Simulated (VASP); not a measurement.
# CrCuO2 (R-3m) in VASP: further runs, part 2 of 2

VASP 6.6.1. The steps go on from the part before.

### 5 Single point, PBEsol (9.60 Å³/atom)

This run uses another cell than the first one, of 9.60 Å³/atom.

The input, INCAR:

```
SYSTEM = CrCuO2
PREC = Accurate ; ENCUT = 600
EDIFF = 1E-6 ; ISMEAR = -1
SIGMA = 0.08 ; LREAL = .False.
LASPH = .True. ; NELM = 120
ALGO = Normal ; ISIF = 2
LWAVE = .False. ; LCHARG = .True.
GGA = PS ; LELF = .True.
LVHAR = .True. ; NBANDS = 26
GGA_COMPAT = .False.
```

The input, KPOINTS:

```
Automatic mesh
0
Gamma
  11 11 11
  0 0 0
```

The input, POSCAR:

```
CrCuO2
1.0
    1.4246807803      0.8225398320      5.4622186370
   -1.4246807803      0.8225398320      5.4622186370
    0.0000000000     -1.6450796640      5.4622186370
Cr Cu O
1 1 2
Direct
    0.5000000000      0.5000000000      0.5000000000
    0.0000000000      0.0000000000      0.0000000000
    0.1079200000      0.1079200000      0.1079200000
    0.8920800000      0.8920800000      0.8920800000
```

Potentials or basis: VASP PAW PBE potentials, release 64 (Cr_pv, Cu, O).

Command:

```bash
$ cat potpaw_PBE.64/Cr_pv/POTCAR potpaw_PBE.64/Cu/POTCAR potpaw_PBE.64/O/POTCAR > POTCAR
$ mpirun -np 1 vasp_std > vasp.out
```

OUTCAR:

```text
SYSTEM = CrCuO2
   PREC = Accurate
   ENCUT = 600
   EDIFF = 1E-6
   ISMEAR = -1
   LREAL = .False.
   LASPH = .True.
   NELM = 120
   ISIF = 2
   GGA = PS

 ion  position               nearest neighbor table
   1  0.500  0.500  0.500-   3 1.91   4 1.91   3 1.91   3 1.91   4 1.91   4 1.91
   2  0.000  0.000  0.000-   3 1.77   4 1.77
   3  0.108  0.108  0.108-   2 1.77   1 1.91   1 1.91   1 1.91
   4  0.892  0.892  0.892-   2 1.77   1 1.91   1 1.91   1 1.91

  LATTYP: Found a trigonal (rhomboedric) cell.
 ALAT       =     5.7045700574
 COS(alpha) =     0.8752561078

  Lattice vectors:

 A1 = (   1.4246807803,   0.8225398320,   5.4622186370)
 A2 = (  -1.4246807803,   0.8225398320,   5.4622186370)
 A3 = (   0.0000000000,  -1.6450796640,   5.4622186370)

Analysis of symmetry for initial positions (statically):
=====================================================================
 Subroutine PRICEL returns:
 Original cell was already a primitive cell.

 Routine SETGRP: Setting up the symmetry group for a
[... 169 lines left out ...]

  energy without entropy =      -29.33686610  energy(sigma->0) =      -29.38055727

 E-fermi :   8.0601     XC(G=0): -12.6437

 val. band max:        8.0436918420   @ k =  -0.4545   0.2727   0.1818
 cond. band min:       8.0629254473   @ k =  -0.4545   0.4545   0.1818
 fundamental gap:      0.0192336054
 Fermi energy:         8.0600854286

 k-point     1 :       0.0000    0.0000    0.0000
  band No.  band energies     occupation
      1     -35.8063      2.00000
      2     -35.8063      2.00000
      3     -35.6472      2.00000
      4     -13.9106      2.00000
      5     -11.9829      2.00000
      6      -1.9057      2.00000
[... 685 lines left out ...]
     25      17.7024      0.00000
     26      18.4709      0.00000

 [... further k-points ...]

------------------------ aborting loop because EDIFF is reached ----------------------------------------

  FORCE on cell =-STRESS in cart. coord.  units (eV):
  Direction    XX          YY          ZZ          XY          YZ          ZX
  --------------------------------------------------------------------------------------
  -------------------------------------------------------------------------------------
  Total        1.2783508      1.2783508      9.7124286      0.0000000      0.0000000     -0.0000000
  in kB       53.3292889     53.3292889    405.1758833      0.0000000      0.0000000     -0.0000000
  external PRESSURE =     170.6114870 kB  Pullay stress =       0.0000000 kB

 VOLUME and BASIS-vectors are now :
 -----------------------------------------------------------------------------
  energy-cutoff  :      600.00
  volume of cell :       38.41
      direct lattice vectors                 reciprocal lattice vectors
     1.424680780  0.822539832  5.462218637     0.350955812  0.202624432  0.061025264
    -1.424680780  0.822539832  5.462218637    -0.350955812  0.202624432  0.061025264
     0.000000000 -1.645079664  5.462218637     0.000000000 -0.405248865  0.061025264

 POSITION                                       TOTAL-FORCE (eV/Angst)
 -----------------------------------------------------------------------------------
      0.00000      0.00000      8.19333        -0.000000     -0.000000      0.000000
      0.00000      0.00000      0.00000         0.000000      0.000000      0.000000
      0.00000      0.00000      1.76845         0.000000      0.000000     -0.834014
      0.00000      0.00000     14.61821         0.000000      0.000000      0.834014
 -----------------------------------------------------------------------------------
    total drift:                                0.000000      0.000000     -0.000000

  FREE ENERGIE OF THE ION-ELECTRON SYSTEM (eV)
  ---------------------------------------------------
  free  energy   TOTEN  =       -29.4242484389 eV

  energy  without entropy=      -29.3368660950  energy(sigma->0) =      -29.38055727
```

OSZICAR:

```text
N       E                     dE             d eps       ncg     rms          rms(c)
DAV:   1     0.370214696038E+03    0.37021E+03   -0.20321E+04  8328   0.209E+03
DAV:   2    -0.946841338210E+00   -0.37116E+03   -0.34694E+03  7842   0.464E+02
DAV:   3    -0.349907639875E+02   -0.34044E+02   -0.32887E+02  9042   0.150E+02
DAV:   4    -0.360321635175E+02   -0.10414E+01   -0.10354E+01  9278   0.265E+01
DAV:   5    -0.360743553860E+02   -0.42192E-01   -0.42079E-01 11044   0.519E+00    0.284E+01
DAV:   6    -0.316540543960E+02    0.44203E+01   -0.42095E+01 11018   0.121E+02    0.128E+01
DAV:   7    -0.295059864849E+02    0.21481E+01   -0.12299E+01 10930   0.956E+01    0.907E+00
DAV:   8    -0.297709825461E+02   -0.26500E+00   -0.26214E+00 11432   0.242E+01    0.782E+00
DAV:   9    -0.294465302865E+02    0.32445E+00   -0.30149E+00 11006   0.266E+01    0.139E+00
DAV:  10    -0.294269312534E+02    0.19599E-01   -0.81676E-02 10368   0.312E+00    0.405E-01
DAV:  11    -0.294244693573E+02    0.24619E-02   -0.16345E-02 11382   0.206E+00    0.514E-01
DAV:  12    -0.294243090708E+02    0.16029E-03   -0.23639E-03 10652   0.523E-01    0.751E-02
DAV:  13    -0.294242558925E+02    0.53178E-04   -0.18347E-04 10656   0.189E-01    0.246E-02
DAV:  14    -0.294242503069E+02    0.55855E-05   -0.19346E-05 10840   0.493E-02    0.121E-02
DAV:  15    -0.294242485867E+02    0.17202E-05   -0.43575E-06  8398   0.205E-02    0.623E-03
DAV:  16    -0.294242484389E+02    0.14787E-06   -0.42690E-07  4348   0.944E-03
   1 F= -.29424248E+02 E0= -.29380557E+02  d E =-.873823E-01
```

stdout:

```text
POSCAR found type information on POSCAR CrCuO
 POSCAR found :  3 types and       4 ions
 scaLAPACK will be used
 -----------------------------------------------------------------------------
|                                                                             |
|                                                                             |
|     You enforced a specific xc type in the INCAR file but a different       |
|     I HOPE YOU KNOW WHAT YOU ARE DOING!                                     |
|                                                                             |
 -----------------------------------------------------------------------------

 LDA part: xc-table for (Slater+PW92), standard interpolation
 POSCAR, INCAR and KPOINTS ok, starting setup
 FFT: planning ... GRIDC
 FFT: planning ... GRID_SOFT
 FFT: planning ... GRID
 WAVECAR not read
 entering main loop
```

Run time: 18 min. Hardware: 1 thread of Intel Xeon 8259CL, shared host; peak memory 0.44 GiB.

What came out:

- Free energy: -29.4242 eV
- Pressure: 17.1 GPa
- Largest force: 0.834 eV/Å
- Band gap on the k mesh: zero (an odd number of electrons rules out a gap without spin polarisation)

Forces in eV/Å, atoms in the order of the input:
```
Cr   0.000  0.000  0.000
Cu   0.000  0.000  0.000
O    0.000  0.000 -0.834
O    0.000  0.000  0.834
```

Caveat: the stress differs along the axes, from 5 to 41 GPa; an empty level that is flat over the whole mesh can mark a ghost state of the potentials, or a narrow d or f band; the PAW data sets were made with another functional, which shifts forces and pressure a little; an odd number of electrons without spin polarisation forces a metal; a magnetic or distorted state may lie lower; the run has no spin polarisation; semilocal functionals often make such compounds metallic where correlation or magnetic order opens a gap, which also shifts bond lengths. With open d or f shells a metallic result of PBEsol can be an artefact of self-interaction; +U or a hybrid may open a gap.

### 6 Summary

| cell | gap on the mesh (eV) | pressure (GPa) | largest force (eV/Å) |
| --- | --- | --- | --- |
| a = 5.286 Å, angles 28.9°, 4 atoms | none | 123.2 | 2.32 |
| a = 5.433 Å, angles 28.9°, 4 atoms | none | 74.3 | 1.71 |
| a = 5.572 Å, angles 28.9°, 4 atoms | none | 40.5 | 1.22 |
| a = 5.705 Å, angles 28.9°, 4 atoms | none | 17.1 | 0.83 |

Alike in all rows: task single point; level PBEsol; potentials or basis VASP PAW PBE potentials, release 64 (Cr_pv, Cu, O); no spin polarisation; k mesh 11 × 11 × 11; cutoff (eV) 600; smearing fermi-dirac 0.08 eV.

Caveats: an empty level that is flat over the whole mesh can mark a ghost state of the potentials, or a narrow d or f band; the PAW data sets were made with another functional, which shifts forces and pressure a little; an odd number of electrons without spin polarisation forces a metal; a magnetic or distorted state may lie lower; the run has no spin polarisation; semilocal functionals often make such compounds metallic where correlation or magnetic order opens a gap, which also shifts bond lengths; the stress differs along the axes, from 91 to 188 GPa (at least some runs).

Absolute energies hang on the potentials; compare differences alone.
